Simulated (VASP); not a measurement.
Input of a VASP 6.6.1 run:

The input POSCAR:

```
Fe
1.0
    0.0000000000      2.3734481107      2.3734481107
    2.3734481107      0.0000000000      2.3734481107
    2.3734481107      2.3734481107      0.0000000000
Fe
2
Direct
    0.1250000000      0.1250000000      0.1250000000
    0.8750000000      0.8750000000      0.8750000000
```

File INCAR.step1:

```
SYSTEM = Fe
PREC = Accurate
ENCUT = 760
ISMEAR = -1
SIGMA = 0.1
LREAL = .FALSE.
LASPH = .TRUE.
NELM = 120
NBANDS = 23
GGA = PE
ALGO = Normal
EDIFF = 1E-5
LWAVE = .TRUE.
LCHARG = .FALSE.
GGA_COMPAT = .FALSE.
```

INCAR.step2

```
SYSTEM = Fe
PREC = Accurate
ENCUT = 760
EDIFF = 1E-6
ISMEAR = -1
SIGMA = 0.1
LREAL = .FALSE.
LASPH = .TRUE.
NELM = 120
ALGO = Normal
ISIF = 2
LWAVE = .FALSE.
LCHARG = .TRUE.
METAGGA = R2SCAN
LMIXTAU = .TRUE.
LELF = .TRUE.
LVHAR = .TRUE.
NBANDS = 23
ISTART = 1
GGA_COMPAT = .FALSE.
```

Contents of KPOINTS:

```
Automatic mesh
0
G
  13 13 13
  0 0 0
```

Potentials or basis: VASP PAW PBE potentials, release 64 (Fe_sv).

Run with:

```bash
$ cat potpaw_PBE.64/Fe_sv/POTCAR > POTCAR
$ cp INCAR.step1 INCAR
$ mpirun -np 1 vasp_std > vasp.out
$ cp INCAR.step2 INCAR
$ mpirun -np 1 vasp_std > vasp.out
```

Predict the band gap on the k mesh.

zero (bands 16 and 17 overlap by 0.89 eV).

What does it give for the pressure?

7.3 GPa.

Caveat: the cell stands under pressure; the PAW data sets were made with another functional, which shifts forces and pressure a little; the run has no spin polarisation. Spin polarisation is off, so any magnetic state and its effect on volume and gap are missing.

Timing: the r2SCAN single point behind this (2 atoms in its input) took 2.8 min of wall time on one MPI rank of Intel Xeon Platinum 8488C (Sapphire Rapids). The host was shared, so the time is rough.
